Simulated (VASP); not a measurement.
# GaP (F-43m) in VASP: notebook

The runs below take GaP through single point, with LDA.

All numbers are computed with VASP 6.6.1; they aren't measurements. Logs are shortened: lines on timing, memory, paths and dates and some standing lists are left out, and cuts for length are marked.

### 1 The cell of the first run

It takes space group F-43m (No. 216, cubic). The conventional cell has a = 5.451 Å, b = 5.451 Å, c = 5.451 Å, α = 90.00°, β = 90.00°, γ = 90.00°. Within 3.1 Å of Ga (site symmetry -43m) lie 4 P at 2.36 Å. Within 3.1 Å of P (site symmetry -43m) lie 4 Ga at 2.36 Å.

### 2 Single point, LDA

INCAR reads:

```
  ALGO = Normal
  EDIFF = 1E-6
  ENCUT = 500
  GGA = CA
  GGA_COMPAT = False
  ISIF = 2
  ISMEAR = 0
  LASPH = True
  LCHARG = True
  LELF = True
  LREAL = False
  LVHAR = True
  LWAVE = False
  NBANDS = 16
  NELM = 120
  PREC = Accurate
  SIGMA = 0.1
```

KPOINTS reads:

```
k-points
0
Gamma
  6 6 6
```

POSCAR reads:

```
GaP
1.0
    0.0000000000      2.7255000000      2.7255000000
    2.7255000000      0.0000000000      2.7255000000
    2.7255000000      2.7255000000      0.0000000000
Ga P
1 1
Direct
    0.0000000000      0.0000000000      0.0000000000
    0.2500000000      0.2500000000      0.2500000000
```

Potentials or basis: VASP PAW LDA potentials, release 64 (Ga_d, P).

Run with:

```
> cat potpaw_LDA.64/Ga_d/POTCAR potpaw_LDA.64/P/POTCAR > POTCAR
> mpirun -np 1 vasp_std > vasp.out
```

OUTCAR:

```text
EDIFF = 1E-6
   ENCUT = 500
   GGA = CA
   ISIF = 2
   ISMEAR = 0
   LASPH = True
   LREAL = False
   NELM = 120
   PREC = Accurate

 ion  position               nearest neighbor table
   1  0.000  0.000  0.000-   2 2.36   2 2.36   2 2.36   2 2.36
   2  0.250  0.250  0.250-   1 2.36   1 2.36   1 2.36   1 2.36

  LATTYP: Found a face centered cubic cell.
 ALAT       =     5.4510000000

  Lattice vectors:

 A1 = (   0.0000000000,   2.7255000000,   2.7255000000)
 A2 = (   2.7255000000,   0.0000000000,   2.7255000000)
 A3 = (   2.7255000000,   2.7255000000,   0.0000000000)

Analysis of symmetry for initial positions (statically):
=====================================================================
 Subroutine PRICEL returns:
 Original cell was already a primitive cell.

 Routine SETGRP: Setting up the symmetry group for a
 face centered cubic supercell.

 Subroutine GETGRP returns: Found 24 space group operations
 (whereof 24 operations were pure point group operations)
 out of a pool of 48 trial point group operations.

The static configuration has the point symmetry T_d .

Analysis of symmetry for dynamics (positions and initial velocities):
=====================================================================
 Subroutine PRICEL returns:
 Original cell was already a primitive cell.

 Routine SETGRP: Setting up the symmetry group for a
 face centered cubic supercell.

 Subroutine GETGRP returns: Found 24 space group operations
 (whereof 24 operations were pure point group operations)
 out of a pool of 48 trial point group operations.

The dynamic configuration has the point symmetry T_d .

 Subroutine INISYM returns: Found 24 space group operations
 (whereof 24 operations are pure point group operations),
 and found     1 'primitive' translations

----------------------------------------------------------------------------------------

                                     Primitive cell

  volume of cell :      40.4919

  direct lattice vectors                    reciprocal lattice vectors
     0.000000000  2.725500000  2.725500000    -0.183452578  0.183452578  0.183452578
     2.725500000  0.000000000  2.725500000     0.183452578 -0.183452578  0.183452578
     2.725500000  2.725500000  0.000000000     0.183452578  0.183452578 -0.183452578

  length of vectors
     3.854439064  3.854439064  3.854439064     0.317749185  0.317749185  0.317749185

  position of ions in fractional coordinates (direct lattice)
     0.000000000  0.000000000  0.000000000
     0.250000000  0.250000000  0.250000000

  ion indices of the primitive-cell ions
   primitive index   ion index
                 1           1
                 2           2

----------------------------------------------------------------------------------------

 KPOINTS: k-points

Automatic generation of k-mesh.
 Grid dimensions read from file:
 generate k-points for:    6    6    6

 Generating k-lattice:

  Cartesian coordinates                     Fractional coordinates (reciprocal lattice)
    -0.030575430  0.030575430  0.030575430     0.166666667  0.000000000  0.000000000
     0.030575430 -0.030575430  0.030575430     0.000000000  0.166666667  0.000000000
     0.030575430  0.030575430 -0.030575430     0.000000000  0.000000000  0.166666667

  Length of vectors
     0.052958198  0.052958198  0.052958198

  Shift w.r.t. Gamma in fractional coordinates (k-lattice)
     0.000000000  0.000000000  0.000000000

 Subroutine IBZKPT returns following result:
 ===========================================

 Found     16 irreducible k-points:

 Following reciprocal coordinates:
            Coordinates               Weight
  0.000000  0.000000  0.000000      1.000000
  0.166667  0.000000  0.000000      8.000000
  0.333333  0.000000  0.000000      8.000000
  0.500000  0.000000  0.000000      4.000000
  0.166667  0.166667  0.000000      6.000000
  0.333333  0.166667  0.000000     24.000000
[... 8 lines left out ...]
 -0.333333  0.333333  0.166667     24.000000
 -0.333333  0.500000  0.166667     12.000000
   k-points           NKPTS =     16   k-points in BZ     NKDIM =     16   number of bands    NBANDS=     16
   number of dos      NEDOS =    301   number of ions     NIONS =      2
   total plane-waves  NPLWV =  21952
   dimension x,y,z NGX =    28 NGY =   28 NGZ =   28
   dimension x,y,z NGXF=    56 NGYF=   56 NGZF=   56
   ions per type =               1   1
   NGX,Y,Z   is equivalent  to a cutoff of  12.08, 12.08, 12.08 a.u.
   NGXF,Y,Z  is equivalent  to a cutoff of  24.15, 24.15, 24.15 a.u.
 SYSTEM =  unknown system
   PREC   = accura    normal or accurate (medium, high low for compatibility)
   ISTART =      0    job   : 0-new  1-cont  2-samecut
   ICHARG =      2    charge: 1-file 2-atom 10-const
   ISPIN  =      1    spin polarized calculation?
   LNONCOLLINEAR =      F non collinear calculations
   LSORBIT =      F    spin-orbit coupling
   LASPH  =      T    aspherical Exc in radial PAW
   ENCUT  =  500.0 eV  36.75 Ry    6.06 a.u.   7.03  7.03  7.03*2*pi/ulx,y,z
   NELM   =    120;   NELMIN=  2; NELMDL= -5     # of ELM steps
   EDIFF  = 0.1E-05   stopping-criterion for ELM
   LREAL  =      F    real-space projection
   EDIFFG = 0.1E-04   stopping-criterion for IOM
   NSW    =      0    number of steps for IOM
   IBRION =     -1    ionic relax: 0-MD 1-quasi-New 2-CG
   NFREE  =      0    steps in history (QN), initial steepest desc. (CG)
   ISIF   =      2    stress and relaxation
   ISYM   =      2    0-nonsym 1-usesym 2-fastsym
   POTIM  = 0.5000    time-step for ionic-motion
   TEBEG  =    0.0;   TEEND  =   0.0 temperature during run
   PSTRESS=    0.0 pullay stress
   NELECT =      18.0000    total number of electrons
   NUPDOWN=      -1.0000    fix difference up-down
   EMIN   =  10.00;   EMAX   =-10.00  energy-range for DOS
   EFERMI =   0.00;   METHOD = LEGACY
   ISMEAR =     0;   SIGMA  =   0.10  broadening in eV -4-tet -1-fermi 0-gaus
   EFERMI_NEDOS =   21; number of points for ismear=-14 and -15
   IALGO  =     38    algorithm
   IMIX   =      4    mixing-type and parameters
     AMIX     =   0.40;   BMIX     =  1.00
     AMIX_MAG =   1.60;   BMIX_MAG =  1.00
  volume/ion in A,a.u.               =      20.25       136.63
  Fermi-wavevector in a.u.,A,eV,Ry     =   1.249423  2.361067 21.239480  1.561058
  Thomas-Fermi vector in A             =   2.383464
   LORBIT       =      0    0 simple, 1 ext, 2 COOP (PROOUT), +10 PAW based schemes
   GGA     = CA    functional components
   LHFCALC =     F    Hartree Fock is set to
   AEXX    =    0.0000 exact exchange contribution
   IVDW    =     0    specifies the selected vdW correction
   LEPSILON=     F    determine dielectric tensor
   LRPA    =     F    only Hartree local field effects (RPA)
 non-spin polarized calculation
 Gauss-broadening in eV      SIGMA  =   0.10
  energy-cutoff  :      500.00
  volume of cell :       40.49
 maximum number of plane-waves:      1056
   NGX = 13   NGY = 13   NGZ = 13

 number of electron      18.0000016 magnetization

 Free energy of the ion-electron system (eV)
  ---------------------------------------------------
  ext. energy  EPLUGINS =         0.00000000
  ---------------------------------------------------
  free energy    TOTEN  =       -10.42462681 eV

  energy without entropy =      -10.42462681  energy(sigma->0) =      -10.42462681

 E-fermi :   4.9572     XC(G=0): -10.1612

 val. band max:        4.5092699112   @ k =   0.0000   0.0000   0.0000
 cond. band min:       6.0002300478   @ k =   0.5000   0.5000   0.0000
 fundamental gap:      1.4909601366
 Fermi energy:         4.9571550873

 k-point     1 :       0.0000    0.0000    0.0000
  band No.  band energies     occupation
      1     -10.2033      2.00000
      2     -10.2033      2.00000
      3     -10.2033      2.00000
      4     -10.1055      2.00000
      5     -10.1055      2.00000
      6      -7.9999      2.00000
[... 8 lines left out ...]
     15      14.3025      0.00000
     16      14.3025      0.00000

 k-point     2 :       0.1667    0.0000    0.0000
  band No.  band energies     occupation
      1     -10.2239      2.00000
      2     -10.1956      2.00000
      3     -10.1956      2.00000
      4     -10.1054      2.00000
      5     -10.1054      2.00000
      6      -7.6440      2.00000
[... 8 lines left out ...]
     15      13.4325      0.00000
     16      14.2841      0.00000

 k-point     3 :       0.3333    0.0000    0.0000
  band No.  band energies     occupation
      1     -10.2612      2.00000
      2     -10.1832      2.00000
      3     -10.1832      2.00000
      4     -10.1020      2.00000
      5     -10.1020      2.00000
      6      -6.6915      2.00000
[... 8 lines left out ...]
     15      14.0991      0.00000
     16      14.0991      0.00000

 k-point     4 :       0.5000    0.0000    0.0000
  band No.  band energies     occupation
      1     -10.2784      2.00000
      2     -10.1790      2.00000
      3     -10.1790      2.00000
      4     -10.0982      2.00000
      5     -10.0982      2.00000
      6      -5.9155      2.00000
[... 8 lines left out ...]
     15      16.1681      0.00000
     16      16.1681      0.00000
[... 172 lines left out ...]
 k-point    14 :       0.5000    0.3333    0.1667
  band No.  band energies     occupation
      1     -10.2834      2.00000
      2     -10.1698      2.00000
      3     -10.1585      2.00000
      4     -10.1195      2.00000
      5     -10.0948      2.00000
      6      -5.9069      2.00000
[... 8 lines left out ...]
     15      16.1836      0.00000
     16      17.6841      0.00000

 k-point    15 :      -0.3333    0.3333    0.1667
  band No.  band energies     occupation
      1     -10.2889      2.00000
      2     -10.1700      2.00000
      3     -10.1519      2.00000
      4     -10.1163      2.00000
      5     -10.0979      2.00000
      6      -5.2390      2.00000
[... 8 lines left out ...]
     15      16.8598      0.00000
     16      17.1775      0.00000

 k-point    16 :      -0.3333    0.5000    0.1667
  band No.  band energies     occupation
      1     -10.2998      2.00000
      2     -10.1587      2.00000
      3     -10.1441      2.00000
      4     -10.1260      2.00000
      5     -10.0925      2.00000
      6      -4.9251      2.00000
[... 8 lines left out ...]
     15      16.3631      0.00000
     16      18.0533      0.00000

------------------------ aborting loop because EDIFF is reached ----------------------------------------

  FORCE on cell =-STRESS in cart. coord.  units (eV):
  Direction    XX          YY          ZZ          XY          YZ          ZX
  --------------------------------------------------------------------------------------
  -------------------------------------------------------------------------------------
  Total       -0.6782346     -0.6782346     -0.6782346     -0.0000000      0.0000000      0.0000000
  in kB      -26.8362574    -26.8362574    -26.8362574     -0.0000000      0.0000000      0.0000000
  external PRESSURE =     -26.8362574 kB  Pullay stress =       0.0000000 kB

 VOLUME and BASIS-vectors are now :
 -----------------------------------------------------------------------------
  energy-cutoff  :      500.00
  volume of cell :       40.49
      direct lattice vectors                 reciprocal lattice vectors
     0.000000000  2.725500000  2.725500000    -0.183452578  0.183452578  0.183452578
     2.725500000  0.000000000  2.725500000     0.183452578 -0.183452578  0.183452578
     2.725500000  2.725500000  0.000000000     0.183452578  0.183452578 -0.183452578

 POSITION                                       TOTAL-FORCE (eV/Angst)
 -----------------------------------------------------------------------------------
      0.00000      0.00000      0.00000        -0.000000     -0.000000     -0.000000
      1.36275      1.36275      1.36275         0.000000      0.000000      0.000000
 -----------------------------------------------------------------------------------
    total drift:                                0.000001      0.000001      0.000000

  FREE ENERGIE OF THE ION-ELECTRON SYSTEM (eV)
  ---------------------------------------------------
  free  energy   TOTEN  =       -10.4246268122 eV

  energy  without entropy=      -10.4246268122  energy(sigma->0) =      -10.42462681
```

It took 8.2 s on 1 thread of Intel Xeon 8481C, shared host; peak memory 0.14 GiB.

Results:

```yaml
Free_energy: -10.4246 eV
Pressure: -2.7 GPa
Band_gap_on_the_k_mesh: 1.49 eV (least direct gap 1.63 eV)
```

Levels at points of the mesh, in eV from the valence-band top:
```csv
k point,band 7,band 8,band 9,band 10,band 11,band 12
"(0.00, 0.00, 0.00)",0.00,0.00,0.00,1.63,3.79,3.79
"(0.50, 0.00, 0.00)",-6.71,-1.13,-1.13,1.51,4.63,4.63
"(0.50, 0.50, 0.00)",-6.84,-2.71,-2.71,1.49,1.68,10.45
```

[end of part 1 of 2]
